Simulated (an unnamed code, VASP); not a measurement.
## Two plane-wave programs on P

Contents of POSCAR:

```
P
1.0
    2.5754014801     -4.3648279058      0.0000000000
    2.5754014801      4.3648279058      0.0000000000
    0.0000000000      0.0000000000      5.1576544062
P
4
Direct
    0.1525000000      0.8475000000      0.0785000000
    0.6525000000      0.3475000000      0.4215000000
    0.8475000000      0.1525000000      0.9215000000
    0.3475000000      0.6525000000      0.5785000000
```

INCAR.step1

```
PREC = Accurate
ENCUT = 520
ISMEAR = 0
SIGMA = 0.1
LREAL = F
LASPH = T
NELM = 100
NBANDS = 18
GGA = PE
ALGO = Normal
EDIFF = 1E-4
LWAVE = T
LCHARG = F
```

Contents of INCAR.step2:

```
PREC = Accurate
ENCUT = 520
EDIFF = 1E-7
ISMEAR = 0
SIGMA = 0.1
LREAL = F
LASPH = T
NELM = 100
ALGO = Normal
ISIF = 2
LWAVE = F
LCHARG = T
METAGGA = R2SCAN
LMIXTAU = T
LELF = T
LVHAR = T
NBANDS = 18
ISTART = 1
```

The input KPOINTS:

```
regular mesh
0
Gamma
  4 4 4
```

Input for the unnamed code:

```yaml
crystal:
  lattice:
    - [2.5754014801, -4.3648279058, 0.0]
    - [2.5754014801, 4.3648279058, 0.0]
    - [0.0, 0.0, 5.1576544062]
  atoms:
    - { symbol: P, position: [0.1525, 0.8475, 0.0785] }
    - { symbol: P, position: [0.6525, 0.3475, 0.4215] }
    - { symbol: P, position: [0.8475, 0.1525, 0.9215] }
    - { symbol: P, position: [0.3475, 0.6525, 0.5785] }
basis:
  ecutwfc: 500
kpoints:
  mp_grid: { grid: [4, 4, 4] }
hamiltonian:
  xc: r2scan
scf:
  occupations: { method: gaussian, width: 0.1 }
  lower_state_search: "off"
output:
  forces: true
  stress: true
  eigenvalues: true
```

Alike in both runs: task single point; functional r2SCAN; k mesh 4 × 4 × 4; occupations gaussian, width 0.1 eV; no spin polarisation.

|  | VASP | unnamed code |
| --- | --- | --- |
| version | VASP 6.6.1 | unnamed code |
| potentials or method | VASP PAW PBE potentials, release 64 (P) | scalar-relativistic, plane waves, PAW |
| plane-wave cutoff (eV) | 520 | 500 |
| valence electrons in the cell | 20 | 20 |

|  | VASP | unnamed code | unnamed code less VASP |
| --- | --- | --- | --- |
| gap on the k mesh at the Fermi level (eV) | none | none | - |
| pressure (GPa) | -14.9 | -14.9 | +0.02 |
| traceless stress, the component that is largest in VASP (GPa) | -3.18 | -3.19 | -0.004 |
| rms of the force components (eV/Å) | 0.426 | 0.427 | +0.0006 |

VASP's potentials were made for PBE, not for r2SCAN. Atom by atom the forces differ by 0.001 eV/Å (rms over components). A gap of «none» marks a metal or a gap that the smearing closes.
